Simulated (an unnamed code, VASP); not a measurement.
One calculation of TiTe, two programs

```
CELL_PARAMETERS angstrom
3.81621 0.00000 0.00000
-1.90811 3.30494 0.00000
0.00000 0.00000 6.36003
ATOMIC_POSITIONS crystal
Te 0.66667 0.33333 0.75000
Te 0.33333 0.66667 0.25000
Ti 0.00000 0.00000 0.50000
Ti 0.00000 0.00000 0.00000
```

Change from the starting cell: volume scaled by 0.98.

Alike in both runs: task single point; functional PBEsol; k mesh 8 × 8 × 4; occupations fermi-dirac, width 0.05 eV; no spin polarisation.

|  | VASP | unnamed code |
| --- | --- | --- |
| version | VASP 6.6.1 | unnamed code |
| potentials or method | VASP PAW PBE potentials, release 64 (Te, Ti_sv), cutoff 520 eV | all-electron LAPW, scalar-relativistic |

The unnamed code gave:

- gap on the k mesh at the Fermi level (eV): none
- pressure (GPa): 5.7
- traceless stress, the component that is largest in VASP (GPa): 4.29

**Question.** Estimate VASP's values.

**Answer.** gap on the k mesh at the Fermi level (eV): none; pressure (GPa): 5.9; traceless stress, the component that is largest in VASP (GPa): 4.30.

VASP's potentials were made for PBE, not for PBEsol. A gap of «none» marks a metal or a gap that the smearing closes. The unnamed code ran all-electron here, and VASP with PAW potentials.

Spin-orbit coupling is off throughout.

Run times:

|  | VASP | unnamed code |
| --- | --- | --- |
| wall time | not given | 15 s |
| run on | 1 core | 2 threads |
| processor | AMD EPYC 7R13 | Arm Neoverse V2 |
| launch command | `mpirun -np 1 vasp_std > vasp.out` | `dft run input.yaml --threads 2 --pin off --max-ram 8192MiB --backend cpu --events-out ev --progress --plain --runs-dir out` |

Each run was timed once on a host shared with other jobs, which can slow it. A time includes anything else that the run computed. The unnamed code was a development build. These times show the scale of the cost.
